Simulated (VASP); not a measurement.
# NbAsO5 (Pm) in VASP: single point with PBEsol

Aim: the single point of NbAsO5 with PBEsol.

Program: VASP 6.6.1. These are calculated values, not measurements. Logs are shortened: lines on timing, memory, paths and dates and some standing lists are left out, and cuts for length are marked.

### 1 The cell of the first run

Symmetry: Pm, No. 6, monoclinic system. Conventional cell: a = 5.348 Å, b = 2.803 Å, c = 5.862 Å, α = 90.00°, β = 102.60°, γ = 90.00°. Nb (site symmetry m) has 7 O at 1.90 to 2.24 Å within 2.5 Å. As (site symmetry m) has 6 O at 1.82 to 1.90 Å within 2.4 Å. Within 2.5 Å of O (site symmetry m) lie 2 As at 1.90 Å and 1 Nb at 2.24 Å and 3 O at 2.45 to 2.48 Å. Within 2.5 Å of O (site symmetry m) lie 2 As at 1.82 Å and 1 O at 2.45 Å. Within 2.5 Å of O (site symmetry m) lie 1 As at 1.87 Å and 2 Nb at 2.09 Å and 3 O at 2.42 to 2.48 Å. O (site symmetry m) has 1 As at 1.86 Å and 2 Nb at 2.08 Å and 2 O at 2.42 to 2.46 Å within 2.5 Å. Within 2.5 Å of O (site symmetry m) lie 2 Nb at 1.90 Å and 1 O at 2.46 Å.

### 2 Single point, PBEsol

Contents of INCAR:

```
SYSTEM = NbAsO5
  PREC = Accurate
  ENCUT = 520
  EDIFF = 1E-6
  ISMEAR = -1
  SIGMA = 0.05
  LREAL = .False.
  LASPH = .True.
  NELM = 60
  ALGO = Normal
  ISIF = 2
  LWAVE = .False.
  LCHARG = .True.
  GGA = PS
  LELF = .True.
  LVHAR = .True.
  NBANDS = 33
```

Contents of KPOINTS:

```
regular mesh
0
Gamma
  6 6 4
  0 0 0
```

Contents of POSCAR:

```
NbAsO5
1.0
    5.1403825096      0.0051142104      1.4751034143
   -0.0023343236      2.8025828407     -0.0015329671
    2.3335361792      0.0055903200      6.6213474260
Nb As O
1 1 5
Direct
    0.3074124653      0.5031688520      0.0102971309
    0.0227670323      0.0031665589      0.5042157636
   -0.0935190290      0.5031683190      0.3872533667
    0.1458969830      0.5031642468      0.5974478525
    0.3742434077      0.0031655457      0.1968498209
    0.6283543180      0.0031671414      0.7778429197
    0.0635203455      0.0031707333      0.0137851962
```

Potentials or basis: VASP PAW PBE potentials, release 64 (Nb_sv, As, O).

Command:

```console
$ cat potpaw_PBE.64/Nb_sv/POTCAR potpaw_PBE.64/As/POTCAR potpaw_PBE.64/O/POTCAR > POTCAR
$ mpirun -np 1 vasp_std > vasp.out
```

OUTCAR:

```text
SYSTEM = NbAsO5
   PREC = Accurate
   ENCUT = 520
   EDIFF = 1E-6
   ISMEAR = -1
   LREAL = .False.
   LASPH = .True.
   NELM = 60
   ISIF = 2
   GGA = PS

 ion  position               nearest neighbor table
   1  0.307  0.503  0.010-   7 1.90   7 1.90   6 2.08   6 2.08   5 2.09   5 2.09   3 2.24
   2  0.023  0.003  0.504-   4 1.82   4 1.82   6 1.86   5 1.87   3 1.90   3 1.90
   3  0.906  0.503  0.387-   2 1.90   2 1.90   1 2.24
   4  0.146  0.503  0.597-   2 1.82   2 1.82
   5  0.374  0.003  0.197-   2 1.87   1 2.09   1 2.09
   6  0.628  0.003  0.778-   2 1.86   1 2.08   1 2.08
   7  0.064  0.003  0.014-   1 1.90   1 1.90

  LATTYP: Found a simple monoclinic cell.
 ALAT       =     5.3478489679
 B/A-ratio  =     0.5240582240
 C/A-ratio  =     1.0961284131
 COS(beta)  =    -0.2180956981

  Lattice vectors:

 A1 = (   5.1403825096,   0.0051142104,   1.4751034143)
 A2 = (  -0.0023343236,   2.8025828407,  -0.0015329671)
 A3 = (  -2.8068463304,   0.0004761096,   5.1462440117)

Analysis of symmetry for initial positions (statically):
=====================================================================
 Subroutine PRICEL returns:
 Original cell was already a primitive cell.

 Routine SETGRP: Setting up the symmetry group for a
 simple monoclinic supercell.

 Subroutine GETGRP returns: Found  2 space group operations
 (whereof  1 operations were pure point group operations)
 out of a pool of  4 trial point group operations.

The static configuration has the point symmetry C_1 .
 The point group associated with its full space group is C_1h.

Analysis of symmetry for dynamics (positions and initial velocities):
=====================================================================
 Subroutine PRICEL returns:
 Original cell was already a primitive cell.

 Routine SETGRP: Setting up the symmetry group for a
 simple monoclinic supercell.

 Subroutine GETGRP returns: Found  2 space group operations
 (whereof  1 operations were pure point group operations)
 out of a pool of  4 trial point group operations.

The dynamic configuration has the point symmetry C_1 .
[... 104 lines left out ...]
   ISPIN  =      1    spin polarized calculation?
   LNONCOLLINEAR =      F non collinear calculations
   LSORBIT =      F    spin-orbit coupling
   LASPH  =      T    aspherical Exc in radial PAW
   ENCUT  =  520.0 eV  38.22 Ry    6.18 a.u.   9.94  5.21 13.05*2*pi/ulx,y,z
   NELM   =     60;   NELMIN=  2; NELMDL= -5     # of ELM steps
   EDIFF  = 0.1E-05   stopping-criterion for ELM
   LREAL  =      F    real-space projection
   EDIFFG = 0.1E-04   stopping-criterion for IOM
   NSW    =      0    number of steps for IOM
   IBRION =     -1    ionic relax: 0-MD 1-quasi-New 2-CG
   NFREE  =      0    steps in history (QN), initial steepest desc. (CG)
   ISIF   =      2    stress and relaxation
   ISYM   =      2    0-nonsym 1-usesym 2-fastsym
   POTIM  = 0.5000    time-step for ionic-motion
   TEBEG  =    0.0;   TEEND  =   0.0 temperature during run
   PSTRESS=    0.0 pullay stress
   NELECT =      48.0000    total number of electrons
   NUPDOWN=      -1.0000    fix difference up-down
   EMIN   =  10.00;   EMAX   =-10.00  energy-range for DOS
   EFERMI =   0.00;   METHOD = LEGACY
   ISMEAR =    -1;   SIGMA  =   0.05  broadening in eV -4-tet -1-fermi 0-gaus
   EFERMI_NEDOS =   21; number of points for ismear=-14 and -15
   IALGO  =     38    algorithm
   IMIX   =      4    mixing-type and parameters
     AMIX     =   0.40;   BMIX     =  1.00
     AMIX_MAG =   1.60;   BMIX_MAG =  1.00
  volume/ion in A,a.u.               =      12.25        82.66
  Fermi-wavevector in a.u.,A,eV,Ry     =   1.349242  2.549698 24.768791  1.820455
  Thomas-Fermi vector in A             =   2.476845
   LORBIT       =      0    0 simple, 1 ext, 2 COOP (PROOUT), +10 PAW based schemes
   GGA     = PS    functional components
   LHFCALC =     F    Hartree Fock is set to
   AEXX    =    0.0000 exact exchange contribution
   IVDW    =     0    specifies the selected vdW correction
   LEPSILON=     F    determine dielectric tensor
   LRPA    =     F    only Hartree local field effects (RPA)
 non-spin polarized calculation
  energy-cutoff  :      520.00
  volume of cell :       85.74
 maximum number of plane-waves:      2326
   NGX = 19   NGY = 11   NGZ = 27

 number of electron      48.0000004 magnetization

 Free energy of the ion-electron system (eV)
  ---------------------------------------------------
  ext. energy  EPLUGINS =         0.00000000
  ---------------------------------------------------
  free energy    TOTEN  =       -54.93543409 eV

  energy without entropy =      -54.93543409  energy(sigma->0) =      -54.93543409

 E-fermi :   3.6294     XC(G=0): -10.3433

 val. band max:        2.5334887395   @ k =  -0.1667   0.0000   0.2500
 cond. band min:       5.1552054462   @ k =   0.5000  -0.0000  -0.0000
 fundamental gap:      2.6217167067
 Fermi energy:         3.6293921209

 k-point     1 :       0.0000    0.0000    0.0000
  band No.  band energies     occupation
      1     -52.3013      2.00000
      2     -28.5884      2.00000
      3     -28.4260      2.00000
      4     -27.9149      2.00000
      5     -18.0007      2.00000
      6     -15.0403      2.00000
[... 853 lines left out ...]
     32      11.9539      0.00000
     33      12.8777      0.00000

 [... further k-points ...]

------------------------ aborting loop because EDIFF is reached ----------------------------------------

  FORCE on cell =-STRESS in cart. coord.  units (eV):
  Direction    XX          YY          ZZ          XY          YZ          ZX
  --------------------------------------------------------------------------------------
  -------------------------------------------------------------------------------------
  Total        0.2783547      0.5959328      0.3949175     -0.0002592     -0.0001028      0.0075356
  in kB        5.2013169     11.1355584      7.3794000     -0.0048426     -0.0019203      0.1408096
  external PRESSURE =       7.9054251 kB  Pullay stress =       0.0000000 kB

 VOLUME and BASIS-vectors are now :
 -----------------------------------------------------------------------------
  energy-cutoff  :      520.00
  volume of cell :       85.74
      direct lattice vectors                 reciprocal lattice vectors
     5.140382510  0.005114210  1.475103414     0.216425860  0.000138544 -0.076274256
    -0.002334324  2.802582841 -0.001532967    -0.000298763  0.356813361 -0.000195961
     2.333536179  0.005590320  6.621347426    -0.048215410  0.000051744  0.168018991

 POSITION                                       TOTAL-FORCE (eV/Angst)
 -----------------------------------------------------------------------------------
      1.60307      1.41180      0.52087         0.016529      0.000003     -0.020168
      1.29363      0.01181      3.37217        -0.049125     -0.000039      0.003080
      5.56215      1.41697      3.90052        -0.075462     -0.000118     -0.099343
      2.14296      1.41425      4.17035         0.151257      0.000206      0.144643
      2.38310      0.01189      1.85545         0.055228     -0.000005     -0.092579
      5.04510      0.01644      6.07725        -0.080825     -0.000029      0.070308
      0.35868      0.00929      0.18497        -0.017602     -0.000018     -0.005941
 -----------------------------------------------------------------------------------
    total drift:                               -0.000927      0.027142     -0.000641

  FREE ENERGIE OF THE ION-ELECTRON SYSTEM (eV)
  ---------------------------------------------------
  free  energy   TOTEN  =       -54.9354340863 eV

  energy  without entropy=      -54.9354340862  energy(sigma->0) =      -54.93543409
```

OSZICAR:

```text
N       E                     dE             d eps       ncg     rms          rms(c)
DAV:   1     0.402998238697E+03    0.40300E+03   -0.25798E+04  3696   0.141E+03
DAV:   2    -0.349373766421E+02   -0.43794E+03   -0.41928E+03  4884   0.433E+02
DAV:   3    -0.633115836953E+02   -0.28374E+02   -0.28032E+02  5592   0.103E+02
DAV:   4    -0.646346798204E+02   -0.13231E+01   -0.13202E+01  6152   0.201E+01
DAV:   5    -0.646658546210E+02   -0.31175E-01   -0.31172E-01  5238   0.214E+00    0.210E+01
DAV:   6    -0.553899490973E+02    0.92759E+01   -0.32375E+01  4911   0.431E+01    0.816E+00
DAV:   7    -0.550263910584E+02    0.36356E+00   -0.31393E+00  5132   0.146E+01    0.442E+00
DAV:   8    -0.549462282184E+02    0.80163E-01   -0.31090E-01  6544   0.482E+00    0.220E+00
DAV:   9    -0.549348497183E+02    0.11379E-01   -0.71245E-02  4720   0.212E+00    0.450E-01
DAV:  10    -0.549350699647E+02   -0.22025E-03   -0.80186E-03  4671   0.742E-01    0.205E-01
DAV:  11    -0.549352658505E+02   -0.19589E-03   -0.14488E-03  5056   0.303E-01    0.842E-02
DAV:  12    -0.549353989540E+02   -0.13310E-03   -0.28619E-04  4830   0.122E-01    0.329E-02
DAV:  13    -0.549354238730E+02   -0.24919E-04   -0.41019E-05  5296   0.557E-02    0.154E-02
DAV:  14    -0.549354328313E+02   -0.89583E-05   -0.10880E-05  4864   0.266E-02    0.625E-03
DAV:  15    -0.549354339201E+02   -0.10889E-05   -0.15162E-06  3487   0.107E-02    0.336E-03
DAV:  16    -0.549354340863E+02   -0.16615E-06   -0.47074E-07  3048   0.524E-03
   1 F= -.54935434E+02 E0= -.54935434E+02  d E =-.392877E-10
```

stdout:

```text
POSCAR found type information on POSCAR NbAsO
 POSCAR found :  3 types and       7 ions
 scaLAPACK will be used
 -----------------------------------------------------------------------------
|                                                                             |
|                                                                             |
|     You enforced a specific xc type in the INCAR file but a different       |
|     I HOPE YOU KNOW WHAT YOU ARE DOING!                                     |
|                                                                             |
 -----------------------------------------------------------------------------

 LDA part: xc-table for (Slater+PW92), standard interpolation
 POSCAR, INCAR and KPOINTS ok, starting setup
 FFT: planning ... GRIDC
 FFT: planning ... GRID_SOFT
 FFT: planning ... GRID
 WAVECAR not read
 entering main loop
```

It took 2.8 min on 1 thread of AMD EPYC 7R13 (Zen 3), shared host; peak memory 0.28 GiB.

Results:

* Free energy: -54.9354 eV
* Pressure: 0.8 GPa
* Largest force: 0.209 eV/Å
* Band gap on the k mesh: 2.62 eV (least direct gap 2.68 eV)

Forces in eV/Å, atoms in the order of the input:
```
Nb   0.017  0.000 -0.020
As  -0.049  0.000  0.003
O   -0.075  0.000 -0.099
O    0.151  0.000  0.145
O    0.055  0.000 -0.093
O   -0.081  0.000  0.070
O   -0.018  0.000 -0.006
```

Caveat: the PAW data sets were made with another functional, which shifts forces and pressure a little. A k mesh can miss the band edges.
